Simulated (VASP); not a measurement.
# AcP (R-3m) in VASP: further runs, part 2 of 2

VASP 6.6.1. Earlier steps stand in the parts before.

## Step 5: Relaxation of shape and atoms at fixed volume, LDA (29.57 Å³/atom)

This run uses another cell than the first one, of 29.57 Å³/atom.

Contents of INCAR:

```
SYSTEM = AcP
  PREC = Accurate
  ENCUT = 600
  EDIFF = 1E-7
  ISMEAR = 0
  SIGMA = 0.05
  LREAL = .FALSE.
  LASPH = .TRUE.
  NELM = 80
  ALGO = Normal
  ISIF = 4
  LWAVE = .FALSE.
  LCHARG = .FALSE.
  GGA = CA
  IBRION = 2
  NSW = 60
  EDIFFG = -0.01
```

Contents of KPOINTS:

```
regular mesh
0
G
  6 6 6
  0 0 0
```

Contents of POSCAR:

```
AcP
1.0
    2.1821902254      1.2598881141      3.5850095162
   -2.1821902254      1.2598881141      3.5850095162
    0.0000000000     -2.5197762281      3.5850095162
Ac P
1 1
Direct
    0.5000000000      0.5000000000      0.5000000000
    0.0000000000      0.0000000000      0.0000000000
```

Potentials or basis: VASP PAW LDA potentials, release 64 (Ac, P).

The run is started by

```
> cat potpaw_LDA.64/Ac/POTCAR potpaw_LDA.64/P/POTCAR > POTCAR
> mpirun -np 1 vasp_std > vasp.out
```

OUTCAR:

```text
SYSTEM = AcP
   PREC = Accurate
   ENCUT = 600
   EDIFF = 1E-7
   ISMEAR = 0
   LREAL = .FALSE.
   LASPH = .TRUE.
   NELM = 80
   ISIF = 4
   GGA = CA
   IBRION = 2
   NSW = 60
   EDIFFG = -0.01

 ion  position               nearest neighbor table
   1  0.500  0.500  0.500-   2 3.09   2 3.09   2 3.09   2 3.09   2 3.09   2 3.09
   2  0.000  0.000  0.000-   1 3.09   1 3.09   1 3.09   1 3.09   1 3.09   1 3.09

  LATTYP: Found a trigonal (rhomboedric) cell.
 ALAT       =     4.3819590905
 COS(alpha) =     0.5040035473

  Lattice vectors:

 A1 = (   2.1821902254,   1.2598881141,   3.5850095162)
 A2 = (  -2.1821902254,   1.2598881141,   3.5850095162)
 A3 = (   0.0000000000,  -2.5197762281,   3.5850095162)

Analysis of symmetry for initial positions (statically):
=====================================================================
 Subroutine PRICEL returns:
 Original cell was already a primitive cell.

 Routine SETGRP: Setting up the symmetry group for a
 trigonal (rhombohedral) supercell.

 Subroutine GETGRP returns: Found 12 space group operations
 (whereof 12 operations were pure point group operations)
 out of a pool of 12 trial point group operations.

The static configuration has the point symmetry D_3d.

Analysis of symmetry for dynamics (positions and initial velocities):
=====================================================================
 Subroutine PRICEL returns:
 Original cell was already a primitive cell.

 Routine SETGRP: Setting up the symmetry group for a
 trigonal (rhombohedral) supercell.

 Subroutine GETGRP returns: Found 12 space group operations
 (whereof 12 operations were pure point group operations)
 out of a pool of 12 trial point group operations.

The dynamic configuration has the point symmetry D_3d.

 Subroutine INISYM returns: Found 12 space group operations
 (whereof 12 operations are pure point group operations),
 and found     1 'primitive' translations

----------------------------------------------------------------------------------------

                                     Primitive cell

  volume of cell :      59.1379

  direct lattice vectors                    reciprocal lattice vectors
     2.182190225  1.259888114  3.585009516     0.229127596  0.132286879  0.092979762
    -2.182190225  1.259888114  3.585009516    -0.229127596  0.132286879  0.092979762
     0.000000000 -2.519776228  3.585009516     0.000000000 -0.264573758  0.092979762

  length of vectors
     4.381959091  4.381959091  4.381959091     0.280436285  0.280436285  0.280436285

  position of ions in fractional coordinates (direct lattice)
     0.500000000  0.500000000  0.500000000
     0.000000000  0.000000000  0.000000000

  ion indices of the primitive-cell ions
   primitive index   ion index
                 1           1
                 2           2

----------------------------------------------------------------------------------------

 KPOINTS: regular mesh

Automatic generation of k-mesh.
 Grid dimensions read from file:
 generate k-points for:    6    6    6

 Generating k-lattice:

  Cartesian coordinates                     Fractional coordinates (reciprocal lattice)
     0.038187933  0.022047813  0.015496627     0.166666667 -0.000000000  0.000000000
    -0.038187933  0.022047813  0.015496627    -0.000000000  0.166666667  0.000000000
[... 48 lines left out ...]
 SYSTEM =  AcP
   PREC   = accura    normal or accurate (medium, high low for compatibility)
   ISTART =      0    job   : 0-new  1-cont  2-samecut
   ICHARG =      2    charge: 1-file 2-atom 10-const
   ISPIN  =      1    spin polarized calculation?
   LNONCOLLINEAR =      F non collinear calculations
   LSORBIT =      F    spin-orbit coupling
   LASPH  =      T    aspherical Exc in radial PAW
   ENCUT  =  600.0 eV  44.10 Ry    6.64 a.u.   8.75  8.75  8.75*2*pi/ulx,y,z
   NELM   =     80;   NELMIN=  2; NELMDL= -5     # of ELM steps
   EDIFF  = 0.1E-06   stopping-criterion for ELM
   LREAL  =      F    real-space projection
   EDIFFG = -.1E-01   stopping-criterion for IOM
   NSW    =     60    number of steps for IOM
   IBRION =      2    ionic relax: 0-MD 1-quasi-New 2-CG
   NFREE  =      1    steps in history (QN), initial steepest desc. (CG)
   ISIF   =      4    stress and relaxation
   ISYM   =      2    0-nonsym 1-usesym 2-fastsym
   POTIM  = 0.5000    time-step for ionic-motion
   TEBEG  =    0.0;   TEEND  =   0.0 temperature during run
   PSTRESS=    0.0 pullay stress
   NELECT =      16.0000    total number of electrons
   NUPDOWN=      -1.0000    fix difference up-down
   EMIN   =  10.00;   EMAX   =-10.00  energy-range for DOS
[... 5 lines left out ...]
     AMIX     =   0.40;   BMIX     =  1.00
     AMIX_MAG =   1.60;   BMIX_MAG =  1.00
  volume/ion in A,a.u.               =      29.57       199.54
  Fermi-wavevector in a.u.,A,eV,Ry     =   1.058830  2.000898 15.253768  1.121120
  Thomas-Fermi vector in A             =   2.194153
   LORBIT       =      0    0 simple, 1 ext, 2 COOP (PROOUT), +10 PAW based schemes
   GGA     = CA    functional components
   LHFCALC =     F    Hartree Fock is set to
   AEXX    =    0.0000 exact exchange contribution
   IVDW    =     0    specifies the selected vdW correction
   LEPSILON=     F    determine dielectric tensor
   LRPA    =     F    only Hartree local field effects (RPA)
 conjugate gradient relaxation of ions
 non-spin polarized calculation
 Gauss-broadening in eV      SIGMA  =   0.05
  energy-cutoff  :      600.00
  volume of cell :       59.14
 maximum number of plane-waves:      1987
   NGX = 17   NGY = 17   NGZ = 17

--------------------------------------- Ionic step        1  -------------------------------------------

 number of electron      16.0000000 magnetization

 Free energy of the ion-electron system (eV)
  ---------------------------------------------------
  ext. energy  EPLUGINS =         0.00000000
  ---------------------------------------------------
  free energy    TOTEN  =       -13.58669749 eV

  energy without entropy =      -13.58585212  energy(sigma->0) =      -13.58627481

------------------------ aborting loop because EDIFF is reached ----------------------------------------

  FORCE on cell =-STRESS in cart. coord.  units (eV):
  Direction    XX          YY          ZZ          XY          YZ          ZX
  --------------------------------------------------------------------------------------
  -------------------------------------------------------------------------------------
  Total        0.0629923      0.0629923     -0.0628827     -0.0000000     -0.0000000      0.0000000
  in kB        1.7066000      1.7066000     -1.7036302     -0.0000000     -0.0000000      0.0000000
  external PRESSURE =       0.5698566 kB  Pullay stress =       0.0000000 kB
[... 59 lines left out ...]
--------------------------------------- Ionic step        3  -------------------------------------------

 number of electron      16.0000000 magnetization

 Free energy of the ion-electron system (eV)
  ---------------------------------------------------
  ext. energy  EPLUGINS =         0.00000000
  ---------------------------------------------------
  free energy    TOTEN  =       -13.58694845 eV

  energy without entropy =      -13.58608943  energy(sigma->0) =      -13.58651894

 E-fermi :   5.4288     XC(G=0):  -9.9893

 val. band max:        5.3954954023   @ k =   0.5000   0.5000  -0.0000
 cond. band min:       5.4425225776   @ k =   0.0000   0.0000   0.0000
 fundamental gap:      0.0470271752
 Fermi energy:         5.4287942288

 k-point     1 :       0.0000    0.0000    0.0000
  band No.  band energies     occupation
      1     -28.5705      2.00000
      2      -8.2143      2.00000
      3      -8.2139      2.00000
      4      -8.2139      2.00000
      5      -3.7928      2.00000
      6       5.4425      0.69780
      7       5.4437      0.67390
      8       5.4437      0.67390
      9       7.3370      0.00000
     10       7.3407      0.00000
     11       7.3407      0.00000
     12       8.4891      0.00000
[... 331 lines left out ...]
 k-point    24 :      -0.3333    0.5000    0.1667
  band No.  band energies     occupation
      1     -28.5270      2.00000
      2      -8.7941      2.00000
      3      -8.5903      2.00000
      4      -8.5581      2.00000
      5      -2.9686      2.00000
      6       3.9971      2.00000
      7       4.7362      2.00000
      8       4.7908      2.00000
      9       6.9297      0.00000
     10       9.2835      0.00000
     11      10.2314      0.00000
     12      10.9933      0.00000

 [... further k-points ...]

------------------------ aborting loop because EDIFF is reached ----------------------------------------

  FORCE on cell =-STRESS in cart. coord.  units (eV):
  Direction    XX          YY          ZZ          XY          YZ          ZX
  --------------------------------------------------------------------------------------
  -------------------------------------------------------------------------------------
  Total        0.0265901      0.0265901      0.0219940      0.0000000      0.0000000     -0.0000000
  in kB        0.7203845      0.7203845      0.5958668      0.0000000      0.0000000     -0.0000000
  external PRESSURE =       0.6788786 kB  Pullay stress =       0.0000000 kB
[... 17 lines left out ...]
  FREE ENERGIE OF THE ION-ELECTRON SYSTEM (eV)
  ---------------------------------------------------
  free  energy   TOTEN  =       -13.5869484463 eV

  energy  without entropy=      -13.5860894316  energy(sigma->0) =      -13.58651894

 reached required accuracy - stopping structural energy minimisation
```

Wall time 35 s (1 thread of Intel Xeon Platinum 8559C (Emerald Rapids), shared host); peak memory 0.2 GiB.

What came out:

```yaml
Free_energy: -13.5869 eV
Energy_gained_by_relaxing: 0.1 meV/atom
Ionic_steps: 3
Pressure_after_relaxing: 0.1 GPa
Band_gap_on_the_k_mesh: zero (bands 8 and 9 overlap by 0.05 eV)
```

Step by step:
| step | energy change (eV) | largest force (eV/Å) | pressure (GPa) | volume (Å³) |
| --- | --- | --- | --- | --- |
| 1 | 0.0000 | 0.0000 | 0.06 | 59.14 |
| 2 | -0.0002 | 0.0000 | 0.06 | 59.14 |
| 3 | -0.0003 | 0.0000 | 0.07 | 59.14 |

Final structure:
```
Ac P
1.0
     2.18630    1.26226    3.57154
    -2.18630    1.26226    3.57154
     0.00000   -2.52452    3.57154
Ac P
1 1
Direct
  0.50000 0.50000 0.50000
  0.00000 0.00000 0.00000
```

Caveat: spin-orbit coupling is left out, which moves the levels of the heavy elements.

## Step 6: Summary

```csv
task,cell,k mesh,cutoff (eV),gap on the mesh (eV),pressure (GPa)
single point,"a = 4.342 Å, angles 60.1°, 2 atoms",8 × 8 × 8,520,none,1.6
relaxation of shape and atoms at fixed volume,"relaxed from a = 4.342 Å, angles 60.1°, 2 atoms",8 × 8 × 8,600,none,1.6
single point,"a = 4.371 Å, angles 60.1°, 2 atoms",6 × 6 × 6,520,none,0.1
relaxation of shape and atoms at fixed volume,"relaxed from a = 4.382 Å, angles 59.7°, 2 atoms",6 × 6 × 6,600,none,0.1
```

Alike in all rows: level LDA; potentials or basis VASP PAW LDA potentials, release 64 (Ac, P); no spin polarisation; smearing gaussian 0.05 eV.

Caveats: spin-orbit coupling is left out, which moves the levels of the heavy elements.

Absolute energies hang on the potentials; compare differences alone.

The gap in the log of VASP goes by the Fermi energy; the results here count the filled bands.